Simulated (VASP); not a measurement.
Here is a VASP 6.6.1 calculation.

The input INCAR:

```
SYSTEM = Si31C33
ALGO = Normal
EDIFF = 1E-7
ENCUT = 520
GGA = PS
ISIF = 2
ISMEAR = -1
ISPIN = 2
ISYM = 0
LASPH = .TRUE.
LCHARG = .FALSE.
LORBIT = 11
LREAL = Auto
LWAVE = .FALSE.
MAGMOM = 0 0 0 0 0 0 0 0 0 0 0 0 0 0 0 0 0 0 0 0 0 0 0 0 0 0 0 0 0 0 0 0.2 0 0 0 0 0 0 0 0.2 0 0.2 0 0 0 0 0 0 0 0 0.2 0 0 0 0 0 0 0 0 0 0.2 0 0 0
NBANDS = 170
NELECT = 255.0
NELM = 150
PREC = Accurate
SIGMA = 0.05
```

File KPOINTS:

```
Automatic mesh
0
Gamma
  1 1 1
  0.25 0.25 0.25
```

The input POSCAR:

```
Si31C33
1.0
    8.7137060000      0.0000000000      0.0000000000
    0.0000000000      8.7137060000      0.0000000000
    0.0000000000      0.0000000000      8.7137060000
Si C
31 33
Direct
    0.0000070000      0.0004340000      0.0000310000
    0.0002630000      0.0005610000      0.4999390000
    0.0002550000      0.5002110000      0.9999590000
    0.0001980000      0.5003460000      0.4999610000
    0.4996910000      0.0005460000      0.9999480000
    0.4999260000      0.0005000000      0.4999860000
    0.4999550000      0.5003940000      0.9998740000
    0.2504210000      0.2508030000      0.9995790000
    0.2541920000      0.2545880000      0.4987360000
    0.2503340000      0.7502080000      0.0003320000
    0.2542810000      0.7462330000      0.5014740000
    0.7498020000      0.2507730000      0.0002970000
    0.7459870000      0.2546160000      0.5014800000
    0.7496910000      0.7500910000      0.9996140000
    0.7461690000      0.7464390000      0.4984700000
    0.2504510000      0.0001480000      0.2503640000
    0.2503220000      0.0008790000      0.7497290000
    0.2542170000      0.4991700000      0.2541370000
    0.2542110000      0.5017270000      0.7456860000
    0.7497470000      0.0008020000      0.2503740000
    0.7496890000      0.0001430000      0.7496490000
    0.7461130000      0.5017460000      0.2539890000
    0.7460820000      0.4988730000      0.7457190000
    0.9998230000      0.2508530000      0.2503820000
    0.0005100000      0.2507570000      0.7496910000
    0.0004710000      0.7501120000      0.2503680000
    0.9997930000      0.7500930000      0.7496550000
    0.4987700000      0.2546200000      0.2541460000
    0.5012040000      0.2545020000      0.7457660000
    0.5012120000      0.7464340000      0.2539490000
    0.4984410000      0.7462960000      0.7456610000
    0.5007770000      0.5007740000      0.4996420000
    0.1247630000      0.1254540000      0.1254670000
    0.1269210000      0.1276490000      0.6248550000
    0.1268830000      0.6248530000      0.1276790000
    0.1244230000      0.6253200000      0.6253620000
    0.6241680000      0.1275810000      0.1276530000
    0.6245690000      0.1251720000      0.6253260000
    0.6245080000      0.6252220000      0.1252480000
    0.6093850000      0.6101280000      0.6102450000
    0.3746290000      0.3753120000      0.1252170000
    0.3893250000      0.3900350000      0.6108740000
    0.3750290000      0.8731460000      0.1275290000
    0.3745110000      0.8755850000      0.6253840000
    0.8724440000      0.3757250000      0.1275200000
    0.8748900000      0.3752850000      0.6253570000
    0.8744930000      0.8751730000      0.1255390000
    0.8723870000      0.8731270000      0.6249100000
    0.3746560000      0.1252640000      0.3753330000
    0.3750850000      0.1275820000      0.8730850000
    0.3894130000      0.6108940000      0.3901540000
    0.3745100000      0.6252780000      0.8754810000
    0.8723650000      0.1275710000      0.3758030000
    0.8745460000      0.1254320000      0.8752350000
    0.8747610000      0.6252110000      0.3754170000
    0.8723410000      0.6247690000      0.8731670000
    0.1245970000      0.3753510000      0.3753440000
    0.1269270000      0.3758150000      0.8730360000
    0.1269240000      0.8730130000      0.3758370000
    0.1246810000      0.8752650000      0.8752730000
    0.6102310000      0.3901810000      0.3902040000
    0.6244960000      0.3752870000      0.8753980000
    0.6244560000      0.8753700000      0.3754230000
    0.6240040000      0.8730440000      0.8731290000
```

Potentials or basis: VASP PAW PBE potentials, release 64 (Si, C).

The run is started by

```bash
$ cat potpaw_PBE.64/Si/POTCAR potpaw_PBE.64/C/POTCAR > POTCAR
$ mpirun -np 1 vasp_std > vasp.out
```

Task: Estimate the largest force.

Result: 0.184 eV/Å.

Task: Estimate the net moment.

Result: 0.00 μB per cell.

Forces on the atoms (eV/Å):
```
Si  -0.048 -0.009  0.048
Si  -0.072 -0.029  0.055
Si  -0.068  0.030  0.039
Si  -0.064  0.003  0.048
Si   0.015 -0.022  0.043
Si  -0.032 -0.020  0.044
Si  -0.037 -0.005  0.048
Si  -0.054 -0.012  0.055
Si  -0.034 -0.005  0.033
Si  -0.050 -0.032  0.037
Si  -0.067  0.009  0.031
Si  -0.076 -0.012  0.038
Si  -0.040 -0.034  0.028
Si  -0.061 -0.018  0.049
Si  -0.091 -0.029  0.083
Si  -0.061 -0.015  0.035
Si  -0.051 -0.019  0.034
Si  -0.035 -0.011  0.040
Si  -0.051  0.004  0.070
Si  -0.067 -0.020  0.040
Si  -0.057 -0.026  0.048
Si  -0.051 -0.002  0.029
Si  -0.093  0.025  0.060
Si  -0.061 -0.026  0.029
Si  -0.060 -0.013  0.040
Si  -0.062 -0.019  0.039
Si  -0.076 -0.010  0.051
Si  -0.040 -0.006  0.040
Si  -0.016 -0.007  0.062
Si  -0.019 -0.008  0.040
Si  -0.014 -0.030  0.060
C   -0.134 -0.055  0.074
C    0.049  0.016 -0.038
C    0.046  0.004 -0.038
C    0.051  0.008 -0.056
C    0.068  0.001 -0.052
C    0.045  0.013 -0.049
C    0.043  0.022 -0.045
C    0.051  0.017 -0.044
C    0.157  0.096  0.003
C    0.050  0.019 -0.034
C    0.048  0.005 -0.102
C    0.041  0.011 -0.033
C    0.046  0.013 -0.045
C    0.052  0.011 -0.026
C    0.060  0.004 -0.047
C    0.044  0.008 -0.043
C    0.059  0.009 -0.051
C    0.045  0.018 -0.030
C    0.034  0.018 -0.042
C    0.052 -0.045 -0.058
C    0.044  0.021 -0.050
C    0.054  0.029 -0.035
C    0.044  0.017 -0.047
C    0.071  0.017 -0.055
C    0.060  0.011 -0.061
C    0.055  0.012 -0.034
C    0.056 -0.001 -0.041
C    0.061  0.019 -0.040
C    0.054  0.009 -0.047
C    0.003  0.000 -0.065
C    0.067  0.002 -0.046
C    0.067  0.027 -0.062
C    0.052  0.012 -0.058
```

Caveat: the cell carries a net charge on a neutralising background, which shifts energy and pressure; the PAW data sets were made with another functional, which shifts forces and pressure a little.

Cost: the PBEsol single point behind this (64 atoms in its input) took 17 min of wall time on one MPI rank of Intel Xeon 6975P-C (Granite Rapids). The host was shared with other jobs, which can slow a run.
